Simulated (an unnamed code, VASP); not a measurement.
## Ge: VASP beside the unnamed code

```xyz
2
Lattice="-2.5630 2.6783 1.3967 2.5630 -2.6783 1.3967 2.5630 2.6783 -1.3967" Properties=species:S:1:pos:R:3 pbc="T T T"
Ge    2.5630    0.0000    0.6983
Ge    0.0000    0.0000    1.3967
```

Change from the starting cell: strain +0.0450 x Voigt [0, 1, 0, 0, 0, 0], atoms carried along.

Alike in both runs: task single point; functional PBEsol; k mesh 24 × 24 × 24; occupations gaussian, width 0.15 eV; no spin polarisation.

|  | VASP | unnamed code |
| --- | --- | --- |
| version | VASP 6.6.1 | unnamed code |
| potentials or method | VASP PAW PBE potentials, release 64 (Ge_d) | scalar-relativistic, plane waves, PAW |
| plane-wave cutoff (eV) | 520 | 420 |
| valence electrons in the cell | 28 | 28 |

The unnamed code gave:

| Property | Result |
| --- | --- |
| gap on the k mesh at the Fermi level (eV) | none |
| pressure (GPa) | -2.9 |
| traceless stress, the component that is largest in VASP (GPa) | -3.57 |
| rms of the force components (eV/Å) | 0.049 |

Estimate VASP's values.

gap on the k mesh at the Fermi level (eV): none; pressure (GPa): -2.5; traceless stress, the component that is largest in VASP (GPa): -3.57; rms of the force components (eV/Å): 0.049.

VASP's potentials were made for PBE, not for PBEsol. Atom by atom the forces differ by 0.000 eV/Å (rms over components). A gap of «none» marks a metal or a gap that the smearing closes.

How long it took:

- unnamed code: 33 s of wall time on 1 thread of an Intel Xeon 6975P-C (Granite Rapids), started by `dft run input.yaml --threads 1 --pin off --max-ram 2560MiB --backend cpu --events-out ev --progress --plain --runs-dir out`.

Each time is that of a single run on a shared host, so it is rough. A time includes anything else that the run computed. The unnamed code was a development build.
